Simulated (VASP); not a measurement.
# RbTlH3 (Pm-3m) in VASP: settings compared

The runs below take RbTlH3 through single point, with PBE+D3(BJ), PBE.

Program: VASP 6.6.1. These are calculated values, not measurements. Logs are shortened: lines on timing, memory, paths and dates and some standing lists are left out, and cuts for length are marked.

### Step 1. The cell of the first run

Symmetry: Pm-3m, No. 221, cubic system. The conventional cell has a = 4.297 Å, b = 4.297 Å, c = 4.297 Å, α = 90.00°, β = 90.00°, γ = 90.00°. Rb (site symmetry m-3m) has 12 H at 3.04 Å and 8 Tl at 3.72 Å within 4.0 Å. Tl (site symmetry m-3m) has 6 H at 2.15 Å within 2.8 Å. H (site symmetry 4/mmm) has 2 Tl at 2.15 Å within 2.8 Å.

### Step 2. Single point, PBE+D3(BJ)

Input file INCAR:

```
ALGO = Normal ; EDIFF = 1E-6
ENCUT = 500 ; GGA = PE
GGA_COMPAT = F ; ISIF = 2
ISMEAR = -1 ; ISYM = 0
IVDW = 12 ; LASPH = T
LCHARG = F ; LREAL = F
LWAVE = F ; NBANDS = 20
NELM = 120 ; PREC = Accurate
SIGMA = 0.1
```

Input file KPOINTS:

```
k-points
0
Gamma
  4 4 4
```

Input file POSCAR:

```
RbTlH3
1.0
    4.2974100000      0.0000000000      0.0000000000
    0.0000000000      4.2974100000      0.0000000000
    0.0000000000      0.0000000000      4.2974100000
Rb Tl H
1 1 3
Direct
    0.0000000000      0.0000000000      0.0000000000
    0.5000000000      0.5000000000      0.5000000000
    0.0000000000      0.5000000000      0.5000000000
    0.5000000000      0.0000000000      0.5000000000
    0.5000000000      0.5000000000      0.0000000000
```

Potentials or basis: VASP PAW PBE potentials, release 64 (Rb_sv, Tl_d, H).

The run is started by

```console
> cat potpaw_PBE.64/Rb_sv/POTCAR potpaw_PBE.64/Tl_d/POTCAR potpaw_PBE.64/H/POTCAR > POTCAR
> mpirun -np 1 vasp_std > vasp.out
```

OUTCAR:

```text
EDIFF = 1E-6
   ENCUT = 500
   GGA = PE
   ISIF = 2
   ISMEAR = -1
   ISYM = 0
   IVDW = 12
   LASPH = T
   LREAL = F
   NELM = 120
   PREC = Accurate
 IVDW          = 12

 ion  position               nearest neighbor table
   1  0.000  0.000  0.000-   3 3.04   4 3.04   5 3.04   3 3.04   4 3.04   3 3.04   5 3.04   3 3.04
                             4 3.04   5 3.04   4 3.04   5 3.04   2 3.72   2 3.72   2 3.72   2 3.72
   2  0.500  0.500  0.500-   3 2.15   4 2.15   5 2.15   5 2.15   4 2.15   3 2.15   1 3.72   1 3.72
                             1 3.72   1 3.72   1 3.72   1 3.72   1 3.72   1 3.72
   3  0.000  0.500  0.500-   2 2.15   2 2.15   1 3.04   1 3.04   1 3.04   1 3.04
   4  0.500  0.000  0.500-   2 2.15   2 2.15   1 3.04   1 3.04   1 3.04   1 3.04
   5  0.500  0.500  0.000-   2 2.15   2 2.15   1 3.04   1 3.04   1 3.04   1 3.04

IMPORTANT INFORMATION: All symmetrisations will be switched off!
NOSYMM: (Re-)initialisation of all symmetry stuff for point group C_1.

----------------------------------------------------------------------------------------

                                     Primitive cell

  volume of cell :      79.3634

  direct lattice vectors                    reciprocal lattice vectors
     4.297410000  0.000000000  0.000000000     0.232698300  0.000000000  0.000000000
     0.000000000  4.297410000  0.000000000     0.000000000  0.232698300  0.000000000
     0.000000000  0.000000000  4.297410000     0.000000000  0.000000000  0.232698300

  length of vectors
     4.297410000  4.297410000  4.297410000     0.232698300  0.232698300  0.232698300

  position of ions in fractional coordinates (direct lattice)
     0.000000000  0.000000000  0.000000000
     0.500000000  0.500000000  0.500000000
     0.000000000  0.500000000  0.500000000
     0.500000000  0.000000000  0.500000000
     0.500000000  0.500000000  0.000000000

  ion indices of the primitive-cell ions
   primitive index   ion index
                 1           1
                 2           2
                 3           3
                 4           4
                 5           5

----------------------------------------------------------------------------------------

 KPOINTS: k-points

Automatic generation of k-mesh.
 Grid dimensions read from file:
 generate k-points for:    4    4    4

 Generating k-lattice:

  Cartesian coordinates                     Fractional coordinates (reciprocal lattice)
     0.058174575  0.000000000  0.000000000     0.250000000  0.000000000  0.000000000
     0.000000000  0.058174575  0.000000000     0.000000000  0.250000000  0.000000000
     0.000000000  0.000000000  0.058174575     0.000000000  0.000000000  0.250000000

  Length of vectors
     0.058174575  0.058174575  0.058174575

  Shift w.r.t. Gamma in fractional coordinates (k-lattice)
     0.000000000  0.000000000  0.000000000

 Subroutine IBZKPT returns following result:
 ===========================================

 Found     36 irreducible k-points:

 Following reciprocal coordinates:
            Coordinates               Weight
  0.000000  0.000000  0.000000      1.000000
  0.250000  0.000000  0.000000      2.000000
  0.000000  0.250000  0.000000      2.000000
  0.000000  0.000000  0.250000      2.000000
  0.500000  0.000000  0.000000      1.000000
  0.000000  0.500000  0.000000      1.000000
[... 16 lines left out ...]
  0.250000  0.250000  0.250000      2.000000
 -0.250000  0.250000  0.250000      2.000000
 [... further k-points ...]
   k-points           NKPTS =     36   k-points in BZ     NKDIM =     36   number of bands    NBANDS=     20
   number of dos      NEDOS =    301   number of ions     NIONS =      5
   total plane-waves  NPLWV =  32768
   dimension x,y,z NGX =    32 NGY =   32 NGZ =   32
   dimension x,y,z NGXF=    64 NGYF=   64 NGZF=   64
   ions per type =               1   1   3
   NGX,Y,Z   is equivalent  to a cutoff of  12.38, 12.38, 12.38 a.u.
   NGXF,Y,Z  is equivalent  to a cutoff of  24.76, 24.76, 24.76 a.u.
 SYSTEM =  unknown system
   PREC   = accura    normal or accurate (medium, high low for compatibility)
   ISTART =      0    job   : 0-new  1-cont  2-samecut
   ICHARG =      2    charge: 1-file 2-atom 10-const
   ISPIN  =      1    spin polarized calculation?
   LNONCOLLINEAR =      F non collinear calculations
   LSORBIT =      F    spin-orbit coupling
   LASPH  =      T    aspherical Exc in radial PAW
   ENCUT  =  500.0 eV  36.75 Ry    6.06 a.u.   7.84  7.84  7.84*2*pi/ulx,y,z
   NELM   =    120;   NELMIN=  2; NELMDL= -5     # of ELM steps
   EDIFF  = 0.1E-05   stopping-criterion for ELM
   LREAL  =      F    real-space projection
   EDIFFG = 0.1E-04   stopping-criterion for IOM
   NSW    =      0    number of steps for IOM
   IBRION =     -1    ionic relax: 0-MD 1-quasi-New 2-CG
   NFREE  =      0    steps in history (QN), initial steepest desc. (CG)
   ISIF   =      2    stress and relaxation
   ISYM   =      0    0-nonsym 1-usesym 2-fastsym
   POTIM  = 0.5000    time-step for ionic-motion
   TEBEG  =    0.0;   TEEND  =   0.0 temperature during run
   PSTRESS=    0.0 pullay stress
   NELECT =      25.0000    total number of electrons
   NUPDOWN=      -1.0000    fix difference up-down
   EMIN   =  10.00;   EMAX   =-10.00  energy-range for DOS
   EFERMI =   0.00;   METHOD = LEGACY
   ISMEAR =    -1;   SIGMA  =   0.10  broadening in eV -4-tet -1-fermi 0-gaus
   EFERMI_NEDOS =   21; number of points for ismear=-14 and -15
   IALGO  =     38    algorithm
   IMIX   =      4    mixing-type and parameters
     AMIX     =   0.40;   BMIX     =  1.00
     AMIX_MAG =   1.60;   BMIX_MAG =  1.00
  volume/ion in A,a.u.               =      15.87       107.11
  Fermi-wavevector in a.u.,A,eV,Ry     =   1.113905  2.104975 16.881887  1.240784
  Thomas-Fermi vector in A             =   2.250494
   LORBIT       =      0    0 simple, 1 ext, 2 COOP (PROOUT), +10 PAW based schemes
   GGA     = PE    functional components
   LHFCALC =     F    Hartree Fock is set to
   AEXX    =    0.0000 exact exchange contribution
   IVDW    =    12    specifies the selected vdW correction
   LEPSILON=     F    determine dielectric tensor
   LRPA    =     F    only Hartree local field effects (RPA)
 non-spin polarized calculation
  energy-cutoff  :      500.00
  volume of cell :       79.36
 maximum number of plane-waves:      2040
   NGX = 15   NGY = 15   NGZ = 15

 number of electron      25.0000004 magnetization

 Free energy of the ion-electron system (eV)
  ---------------------------------------------------
  ext. energy  EPLUGINS =         0.00000000
  ---------------------------------------------------
  free energy    TOTEN  =       -12.65668758 eV

  energy without entropy =      -12.62374911  energy(sigma->0) =      -12.64021835

 E-fermi :   4.1894     XC(G=0):  -8.8721

 val. band max:        2.2098815872   @ k =   0.5000   0.0000   0.0000
 cond. band min:       4.2514461504   @ k =   0.0000  -0.2500   0.2500
 fundamental gap:      2.0415645632
 Fermi energy:         4.1893536393

 k-point     1 :       0.0000    0.0000    0.0000
  band No.  band energies     occupation
      1     -24.4155      2.00000
      2      -8.6038      2.00000
      3      -8.6038      2.00000
      4      -8.4696      2.00000
      5      -8.4696      2.00000
      6      -8.4696      2.00000
[... 12 lines left out ...]
     19      10.4137      0.00000
     20      10.4137      0.00000

 k-point     2 :       0.2500    0.0000    0.0000
  band No.  band energies     occupation
      1     -24.4086      2.00000
      2      -8.8119      2.00000
      3      -8.5990      2.00000
      4      -8.5431      2.00000
      5      -8.5431      2.00000
      6      -8.3876      2.00000
[... 12 lines left out ...]
     19      10.3565      0.00000
     20      10.3565      0.00000

 k-point     3 :       0.0000    0.2500    0.0000
  band No.  band energies     occupation
      1     -24.4086      2.00000
      2      -8.8119      2.00000
      3      -8.5990      2.00000
      4      -8.5431      2.00000
      5      -8.5431      2.00000
      6      -8.3876      2.00000
[... 12 lines left out ...]
     19      10.3565      0.00000
     20      10.3565      0.00000

 k-point     4 :       0.0000    0.0000    0.2500
  band No.  band energies     occupation
      1     -24.4086      2.00000
      2      -8.8119      2.00000
      3      -8.5990      2.00000
      4      -8.5431      2.00000
      5      -8.5431      2.00000
      6      -8.3876      2.00000
[... 12 lines left out ...]
     19      10.3565      0.00000
     20      10.3565      0.00000

 k-point     5 :       0.5000    0.0000    0.0000
  band No.  band energies     occupation
      1     -24.4016      2.00000
      2      -9.0286      2.00000
      3      -8.5963      2.00000
      4      -8.5963      2.00000
      5      -8.5943      2.00000
      6      -8.2481      2.00000
[... 12 lines left out ...]
     19      11.1866      0.00000
     20      11.4228      0.00000
[... 353 lines left out ...]
      6      -8.2536      2.00000
[... 12 lines left out ...]
     19       9.5793      0.00000
     20      11.2318      0.00000

 k-point    22 :       0.5000    0.0000    0.5000
  band No.  band energies     occupation
      1     -24.3892      2.00000
      2      -8.7453      2.00000
      3      -8.7453      2.00000
      4      -8.5003      2.00000
      5      -8.4082      2.00000
      6      -8.2536      2.00000
[... 12 lines left out ...]
     19       9.5793      0.00000
     20      11.2319      0.00000

 k-point    23 :       0.2500    0.2500    0.2500
  band No.  band energies     occupation
      1     -24.3956      2.00000
      2      -8.7049      2.00000
      3      -8.7049      2.00000
      4      -8.6831      2.00000
      5      -8.3884      2.00000
      6      -8.3884      2.00000
[... 12 lines left out ...]
     19      10.3946      0.00000
     20      10.9673      0.00000

 k-point    24 :      -0.2500    0.2500    0.2500
  band No.  band energies     occupation
      1     -24.3956      2.00000
      2      -8.7049      2.00000
      3      -8.7049      2.00000
      4      -8.6831      2.00000
      5      -8.3884      2.00000
      6      -8.3884      2.00000
[... 12 lines left out ...]
     19      10.3946      0.00000
     20      10.9673      0.00000

 [... further k-points ...]

------------------------ aborting loop because EDIFF is reached ----------------------------------------

 Edisp (eV)   -0.74145

 E8    (eV) :    -0.3490

  FORCE on cell =-STRESS in cart. coord.  units (eV):
  Direction    XX          YY          ZZ          XY          YZ          ZX
  --------------------------------------------------------------------------------------
  -------------------------------------------------------------------------------------
  Total       0.52275     0.52275     0.52275    -0.00000    -0.00000    -0.00000
  in kB      10.55327    10.55322    10.55318    -0.00006    -0.00004    -0.00002
  external pressure =       10.55 kB  Pullay stress =        0.00 kB

 VOLUME and BASIS-vectors are now :
 -----------------------------------------------------------------------------
  energy-cutoff  :      500.00
  volume of cell :       79.36
      direct lattice vectors                 reciprocal lattice vectors
     4.297410000  0.000000000  0.000000000     0.232698300  0.000000000  0.000000000
     0.000000000  4.297410000  0.000000000     0.000000000  0.232698300  0.000000000
     0.000000000  0.000000000  4.297410000     0.000000000  0.000000000  0.232698300

 POSITION                                       TOTAL-FORCE (eV/Angst)
 -----------------------------------------------------------------------------------
      0.00000      0.00000      0.00000        -0.000000      0.000001     -0.000001
      2.14871      2.14871      2.14871         0.000000     -0.000000      0.000000
      0.00000      2.14871      2.14871         0.000000     -0.000000      0.000000
      2.14871      0.00000      2.14871         0.000000     -0.000000      0.000000
      2.14871      2.14871      0.00000         0.000000     -0.000000      0.000001
 -----------------------------------------------------------------------------------
    total drift:                               -0.000000      0.000002     -0.000002

  FREE ENERGIE OF THE ION-ELECTRON SYSTEM (eV)
  ---------------------------------------------------
  free  energy   TOTEN  =       -13.3981352139 eV

  energy  without entropy=      -13.3651967448  energy(sigma->0) =      -13.38166598
```

Wall time 30 s (1 thread of Intel Xeon 8481C, shared host); peak memory 0.22 GiB.

Results:

```
Free energy                : -13.3981 eV
Pressure                   : 1.1 GPa
Band gap on the k mesh     : zero (an odd number of electrons rules out a gap without spin polarisation)
Dispersion energy per atom : -0.148 eV
```

Caveat: the k points lie up to 0.37 Å⁻¹ apart, too coarse for converged energies and pressures of a metal; three body term missing; spin-orbit coupling is left out, which moves the levels of the heavy elements; an odd number of electrons without spin polarisation forces a metal; a magnetic or distorted state may lie lower.

### Step 3. Single point, PBE

Input file INCAR:

```
  ALGO = Normal
  EDIFF = 1E-6
  ENCUT = 500
  GGA = PE
  GGA_COMPAT = F
  ISIF = 2
  ISMEAR = -1
  LASPH = T
  LCHARG = T
  LELF = T
  LREAL = F
  LVHAR = T
  LWAVE = F
  NBANDS = 20
  NELM = 120
  PREC = Accurate
  SIGMA = 0.1
```

KPOINTS is that of step 2.

POSCAR is that of step 2.

Potentials or basis: VASP PAW PBE potentials, release 64 (Rb_sv, Tl_d, H).

The run is started by

```console
> cat potpaw_PBE.64/Rb_sv/POTCAR potpaw_PBE.64/Tl_d/POTCAR potpaw_PBE.64/H/POTCAR > POTCAR
> mpirun -np 1 vasp_std > vasp.out
```

It took 10 s on 1 thread of Intel Xeon (Emerald Rapids), shared host; peak memory 0.18 GiB.

It converged, with:

```yaml
Free_energy: -12.6567 eV
Pressure: 2.5 GPa
Band_gap_on_the_k_mesh: zero (an odd number of electrons rules out a gap without spin polarisation)
```

Levels at points of the mesh, in eV from the Fermi level:
```csv
k point,band 9,band 10,band 11,band 12,band 13,band 14,band 15,band 16
"(0.00, 0.00, 0.00)",-12.38,-10.12,-2.38,-2.38,1.28,1.28,1.28,2.67
"(0.50, 0.00, 0.00)",-12.23,-8.59,-6.03,-1.98,0.94,0.94,1.89,2.44
"(0.50, 0.50, 0.00)",-12.38,-8.07,-5.28,-5.28,0.16,1.19,2.50,4.15
"(0.50, 0.50, 0.50)",-12.20,-6.39,-5.62,-5.62,-5.62,3.79,3.79,3.79
```

Caveat: the k points lie up to 0.37 Å⁻¹ apart, too coarse for converged energies and pressures of a metal; spin-orbit coupling is left out, which moves the levels of the heavy elements; an odd number of electrons without spin polarisation forces a metal; a magnetic or distorted state may lie lower.

The gap in the log of VASP goes by the Fermi energy; the results here count the filled bands.